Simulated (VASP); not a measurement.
# Hf5H2 (P-3m1) in VASP: further runs

Hf5H2 is run at these levels: PBE; tasks: single point.

All numbers are computed with VASP 6.6.1; they aren't measurements. Logs are shortened: lines on timing, memory, paths and dates and some standing lists are left out, and cuts for length are marked.

## (1) The cell of the first run

The structure is trigonal, space group P-3m1 (No. 164). Conventional cell: a = 3.200 Å, b = 3.200 Å, c = 13.033 Å, α = 90.00°, β = 90.00°, γ = 120.00°. Within 2.6 Å of Hf (site symmetry -3m) lie 2 H at 1.97 Å. Within 2.7 Å of Hf (site symmetry 3m) lie 3 H at 2.01 Å. Within 4.1 Å of Hf (site symmetry 3m) lie 12 Hf at 3.09 to 3.20 Å and 3 H at 3.75 Å. H (site symmetry 3m) has 4 Hf at 1.97 to 2.01 Å within 2.6 Å.

## (2) Single point, PBE (16.52 Å³/atom)

The input, INCAR:

```
SYSTEM = Hf5H2
PREC = Accurate ; ENCUT = 520
EDIFF = 1E-6 ; ISMEAR = 0
SIGMA = 0.1 ; LREAL = .False.
LASPH = .True. ; NELM = 100
ALGO = Normal ; ISIF = 2
LWAVE = .False. ; LCHARG = .False.
GGA = PE ; NBANDS = 35
```

The input, KPOINTS:

```
regular mesh
0
Gamma
  12 12 4
  0 0 0
```

The input, POSCAR:

```
Hf5H2
1.0
    3.2004546145      0.0000000000      0.0000000000
   -1.6002273073      2.7716749998      0.0000000000
    0.0000000000      0.0000000000     13.0332878080
Hf H
5 2
Direct
    0.0000000000      0.0000000000      0.0000000000
    0.6666666667      0.3333333333      0.7881625445
    0.3333333333      0.6666666667      0.2118374555
    0.6666666667      0.3333333333      0.4019254223
    0.3333333333      0.6666666667      0.5980745777
    0.0000000000      0.0000000000      0.1515105757
    0.0000000000      0.0000000000      0.8484894243
```

Potentials or basis: VASP PAW PBE potentials, release 64 (Hf_pv, H).

Command:

```bash
$ cat potpaw_PBE.64/Hf_pv/POTCAR potpaw_PBE.64/H/POTCAR > POTCAR
$ mpirun -np 1 vasp_std > vasp.out
```

OUTCAR:

```text
SYSTEM = Hf5H2
   PREC = Accurate
   ENCUT = 520
   EDIFF = 1E-6
   ISMEAR = 0
   LREAL = .False.
   LASPH = .True.
   NELM = 100
   ISIF = 2
   GGA = PE

 ion  position               nearest neighbor table
   1  0.000  0.000  0.000-   6 1.97   7 1.97   2 3.32   3 3.32   2 3.32   3 3.32   2 3.32   3 3.32

   2  0.667  0.333  0.788-   7 2.01   7 2.01   7 2.01   5 3.09   5 3.09   5 3.09   1 3.32   1 3.32
                             1 3.32
   3  0.333  0.667  0.212-   6 2.01   6 2.01   6 2.01   4 3.09   4 3.09   4 3.09   1 3.32   1 3.32
                             1 3.32
   4  0.667  0.333  0.402-   3 3.09   3 3.09   3 3.09   5 3.15   5 3.15   5 3.15
   5  0.333  0.667  0.598-   2 3.09   2 3.09   2 3.09   4 3.15   4 3.15   4 3.15
   6  0.000  0.000  0.152-   1 1.97   3 2.01   3 2.01   3 2.01
   7  0.000  0.000  0.848-   1 1.97   2 2.01   2 2.01   2 2.01

  LATTYP: Found a hexagonal cell.
 ALAT       =     3.2004546145
 C/A-ratio  =     4.0723238970

  Lattice vectors:

 A1 = (   3.2004546145,   0.0000000000,   0.0000000000)
 A2 = (  -1.6002273073,   2.7716749998,   0.0000000000)
 A3 = (   0.0000000000,   0.0000000000,  13.0332878080)

Analysis of symmetry for initial positions (statically):
=====================================================================
 Subroutine PRICEL returns:
 Original cell was already a primitive cell.

 Routine SETGRP: Setting up the symmetry group for a
 hexagonal supercell.

 Subroutine GETGRP returns: Found 12 space group operations
 (whereof 12 operations were pure point group operations)
 out of a pool of 24 trial point group operations.

The static configuration has the point symmetry D_3d.

Analysis of symmetry for dynamics (positions and initial velocities):
=====================================================================
 Subroutine PRICEL returns:
 Original cell was already a primitive cell.

 Routine SETGRP: Setting up the symmetry group for a
 hexagonal supercell.

 Subroutine GETGRP returns: Found 12 space group operations
 (whereof 12 operations were pure point group operations)
 out of a pool of 24 trial point group operations.

The dynamic configuration has the point symmetry D_3d.

 Subroutine INISYM returns: Found 12 space group operations
 (whereof 12 operations are pure point group operations),
 and found     1 'primitive' translations

----------------------------------------------------------------------------------------

                                     Primitive cell

  volume of cell :     115.6133

  direct lattice vectors                    reciprocal lattice vectors
     3.200454614  0.000000000  0.000000000     0.312455610  0.180396331  0.000000000
    -1.600227307  2.771675000  0.000000000     0.000000000  0.360792662  0.000000000
     0.000000000  0.000000000 13.033287808     0.000000000  0.000000000  0.076726611

  length of vectors
     3.200454614  3.200454615 13.033287808     0.360792662  0.360792662  0.076726611

  position of ions in fractional coordinates (direct lattice)
     0.000000000  0.000000000  0.000000000
     0.666666667  0.333333333  0.788162544
     0.333333333  0.666666667  0.211837456
     0.666666667  0.333333333  0.401925422
     0.333333333  0.666666667  0.598074578
     0.000000000  0.000000000  0.151510576
     0.000000000  0.000000000  0.848489424

  ion indices of the primitive-cell ions
   primitive index   ion index
                 1           1
                 2           2
                 3           3
                 4           4
                 5           5
                 6           6
                 7           7

----------------------------------------------------------------------------------------

 KPOINTS: regular mesh

Automatic generation of k-mesh.
 Grid dimensions read from file:
 generate k-points for:   12   12    4

 Generating k-lattice:

  Cartesian coordinates                     Fractional coordinates (reciprocal lattice)
     0.026037968  0.015033028  0.000000000     0.083333333  0.000000000  0.000000000
     0.000000000  0.030066055  0.000000000     0.000000000  0.083333333  0.000000000
     0.000000000  0.000000000  0.019181653     0.000000000  0.000000000  0.250000000

  Length of vectors
     0.030066055  0.030066055  0.019181653

  Shift w.r.t. Gamma in fractional coordinates (k-lattice)
     0.000000000  0.000000000  0.000000000

 Subroutine IBZKPT returns following result:
 ===========================================

 Found     69 irreducible k-points:

 Following reciprocal coordinates:
            Coordinates               Weight
  0.000000  0.000000  0.000000      1.000000
  0.083333  0.000000  0.000000      6.000000
  0.166667  0.000000  0.000000      6.000000
  0.250000  0.000000  0.000000      6.000000
  0.333333  0.000000  0.000000      6.000000
  0.416667  0.000000  0.000000      6.000000
[... 16 lines left out ...]
  0.166667  0.000000  0.250000      6.000000
  0.000000  0.166667  0.250000      6.000000
 [... further k-points ...]
   k-points           NKPTS =     69   k-points in BZ     NKDIM =     69   number of bands    NBANDS=     35
   number of dos      NEDOS =    301   number of ions     NIONS =      7
   total plane-waves  NPLWV =  56448
   dimension x,y,z NGX =    24 NGY =   24 NGZ =   98
   dimension x,y,z NGXF=    48 NGYF=   48 NGZF=  196
   ions per type =               5   2
   NGX,Y,Z   is equivalent  to a cutoff of  12.47, 12.47, 12.50 a.u.
   NGXF,Y,Z  is equivalent  to a cutoff of  24.93, 24.93, 25.00 a.u.
 SYSTEM =  Hf5H2
   PREC   = accura    normal or accurate (medium, high low for compatibility)
   ISTART =      0    job   : 0-new  1-cont  2-samecut
   ICHARG =      2    charge: 1-file 2-atom 10-const
   ISPIN  =      1    spin polarized calculation?
   LNONCOLLINEAR =      F non collinear calculations
   LSORBIT =      F    spin-orbit coupling
   LASPH  =      T    aspherical Exc in radial PAW
   ENCUT  =  520.0 eV  38.22 Ry    6.18 a.u.   5.95  5.95 24.23*2*pi/ulx,y,z
   NELM   =    100;   NELMIN=  2; NELMDL= -5     # of ELM steps
   EDIFF  = 0.1E-05   stopping-criterion for ELM
   LREAL  =      F    real-space projection
   EDIFFG = 0.1E-04   stopping-criterion for IOM
   NSW    =      0    number of steps for IOM
   IBRION =     -1    ionic relax: 0-MD 1-quasi-New 2-CG
   NFREE  =      0    steps in history (QN), initial steepest desc. (CG)
   ISIF   =      2    stress and relaxation
   ISYM   =      2    0-nonsym 1-usesym 2-fastsym
   POTIM  = 0.5000    time-step for ionic-motion
   TEBEG  =    0.0;   TEEND  =   0.0 temperature during run
   PSTRESS=    0.0 pullay stress
   NELECT =      52.0000    total number of electrons
   NUPDOWN=      -1.0000    fix difference up-down
   EMIN   =  10.00;   EMAX   =-10.00  energy-range for DOS
   EFERMI =   0.00;   METHOD = LEGACY
   ISMEAR =     0;   SIGMA  =   0.10  broadening in eV -4-tet -1-fermi 0-gaus
   EFERMI_NEDOS =   21; number of points for ismear=-14 and -15
   IALGO  =     38    algorithm
   IMIX   =      4    mixing-type and parameters
     AMIX     =   0.40;   BMIX     =  1.00
     AMIX_MAG =   1.60;   BMIX_MAG =  1.00
  volume/ion in A,a.u.               =      16.52       111.46
  Fermi-wavevector in a.u.,A,eV,Ry     =   1.254315  2.370312 21.406130  1.573306
  Thomas-Fermi vector in A             =   2.388126
   LORBIT       =      0    0 simple, 1 ext, 2 COOP (PROOUT), +10 PAW based schemes
   GGA     = PE    functional components
   LHFCALC =     F    Hartree Fock is set to
   AEXX    =    0.0000 exact exchange contribution
   IVDW    =     0    specifies the selected vdW correction
   LEPSILON=     F    determine dielectric tensor
   LRPA    =     F    only Hartree local field effects (RPA)
 non-spin polarized calculation
 Gauss-broadening in eV      SIGMA  =   0.10
  energy-cutoff  :      520.00
  volume of cell :      115.61
 maximum number of plane-waves:      3168
   NGX = 11   NGY = 11   NGZ = 49

 number of electron      52.0000012 magnetization

 Free energy of the ion-electron system (eV)
  ---------------------------------------------------
  ext. energy  EPLUGINS =         0.00000000
  ---------------------------------------------------
  free energy    TOTEN  =       -57.55605860 eV

  energy without entropy =      -57.52930206  energy(sigma->0) =      -57.54268033

 E-fermi :   4.7906     XC(G=0): -11.3162

 val. band max:        4.7738050659   @ k =   0.3333   0.0833   0.0000
 cond. band min:       4.7915939408   @ k =   0.3333   0.2500   0.2500
 fundamental gap:      0.0177888749
 Fermi energy:         4.7906029633

 k-point     1 :       0.0000    0.0000    0.0000
  band No.  band energies     occupation
      1     -26.1082      2.00000
      2     -26.0818      2.00000
      3     -25.7554      2.00000
      4     -25.5982      2.00000
      5     -25.5007      2.00000
      6     -25.5007      2.00000
[... 27 lines left out ...]
     34       6.5259      0.00000
     35       6.5259      0.00000

 k-point     2 :       0.0833    0.0000    0.0000
  band No.  band energies     occupation
      1     -26.0971      2.00000
      2     -26.0673      2.00000
      3     -25.7603      2.00000
      4     -25.6188      2.00000
      5     -25.5374      2.00000
      6     -25.5108      2.00000
[... 27 lines left out ...]
     34       6.3927      0.00000
     35       6.6958      0.00000

 k-point     3 :       0.1667    0.0000    0.0000
  band No.  band energies     occupation
      1     -26.0678      2.00000
      2     -26.0274      2.00000
      3     -25.7856      2.00000
      4     -25.6945      2.00000
      5     -25.6340      2.00000
      6     -25.5950      2.00000
[... 27 lines left out ...]
     34       6.7525      0.00000
     35       7.1048      0.00000
[... 723 lines left out ...]
 k-point    23 :       0.1667    0.0000    0.2500
  band No.  band energies     occupation
      1     -26.0913      2.00000
      2     -25.9815      2.00000
      3     -25.8342      2.00000
      4     -25.6666      2.00000
      5     -25.6331      2.00000
      6     -25.5952      2.00000
[... 27 lines left out ...]
     34       6.8931      0.00000
     35       7.1414      0.00000

 k-point    24 :       0.0000    0.1667    0.2500
  band No.  band energies     occupation
      1     -26.0877      2.00000
      2     -25.9885      2.00000
      3     -25.8346      2.00000
      4     -25.6483      2.00000
      5     -25.6340      2.00000
      6     -25.5987      2.00000
[... 27 lines left out ...]
     34       6.7868      0.00000
     35       7.1182      0.00000

 [... further k-points ...]

------------------------ aborting loop because EDIFF is reached ----------------------------------------

  FORCE on cell =-STRESS in cart. coord.  units (eV):
  Direction    XX          YY          ZZ          XY          YZ          ZX
  --------------------------------------------------------------------------------------
  -------------------------------------------------------------------------------------
  Total        2.2573877      2.2573877      2.1886547     -0.0000000      0.0000000      0.0000000
  in kB       31.2830275     31.2830275     30.3305207     -0.0000000      0.0000000      0.0000000
  external PRESSURE =      30.9655253 kB  Pullay stress =       0.0000000 kB

 VOLUME and BASIS-vectors are now :
 -----------------------------------------------------------------------------
  energy-cutoff  :      520.00
  volume of cell :      115.61
      direct lattice vectors                 reciprocal lattice vectors
     3.200454614  0.000000000  0.000000000     0.312455610  0.180396331  0.000000000
    -1.600227307  2.771675000  0.000000000     0.000000000  0.360792662  0.000000000
     0.000000000  0.000000000 13.033287808     0.000000000  0.000000000  0.076726611

 POSITION                                       TOTAL-FORCE (eV/Angst)
 -----------------------------------------------------------------------------------
      0.00000      0.00000      0.00000        -0.000000      0.000000      0.000000
      1.60023      0.92389     10.27235         0.000000      0.000000      0.003710
     -0.00000      1.84778      2.76094        -0.000000     -0.000000     -0.003710
      1.60023      0.92389      5.23841         0.000000      0.000000     -0.004189
     -0.00000      1.84778      7.79488        -0.000000      0.000000      0.004189
      0.00000      0.00000      1.97468        -0.000000      0.000000      0.003123
      0.00000      0.00000     11.05861        -0.000000     -0.000000     -0.003123
 -----------------------------------------------------------------------------------
    total drift:                               -0.000000      0.000000      0.000000

  FREE ENERGIE OF THE ION-ELECTRON SYSTEM (eV)
  ---------------------------------------------------
  free  energy   TOTEN  =       -57.5560586011 eV

  energy  without entropy=      -57.5293020591  energy(sigma->0) =      -57.54268033
```

Run time: 3 min. Hardware: 1 thread of Intel Xeon 6975P-C (Granite Rapids), shared host; peak memory 0.35 GiB.

What came out:

| Item | Value |
| --- | --- |
| Free energy | -57.5561 eV |
| Pressure | 3.1 GPa |
| Largest force | 0.004 eV/Å |
| Band gap on the k mesh | zero (bands 26 and 27 overlap by 1.39 eV) |

Forces on the atoms (eV/Å):
```
Hf   0.000  0.000  0.000
Hf   0.000  0.000  0.004
Hf   0.000  0.000 -0.004
Hf   0.000  0.000 -0.004
Hf   0.000  0.000  0.004
H    0.000  0.000  0.003
H    0.000  0.000 -0.003
```

Stress tensor (GPa, compression positive):
```
3.13 0.00 0.00
0.00 3.13 0.00
0.00 0.00 3.03
```

Levels at points of the mesh, in eV from the Fermi level:
```csv
k point,band 23,band 24,band 25,band 26,band 27,band 28,band 29,band 30
"(0.00, 0.00, 0.00)",0.27,0.29,0.86,0.86,1.13,1.13,1.18,1.18
"(0.50, 0.00, 0.00)",-1.55,-0.95,-0.81,0.05,0.63,0.90,1.06,1.15
"(0.00, 0.00, 0.50)",0.08,0.76,0.97,0.97,0.98,0.98,1.03,1.13
"(0.50, 0.00, 0.50)",-1.16,-0.88,-0.76,-0.36,0.51,0.92,0.94,1.21
```

Caveat: the cell stands under pressure; spin-orbit coupling is left out, which moves the levels of the heavy elements.

(Continued in part 2 of 2.)
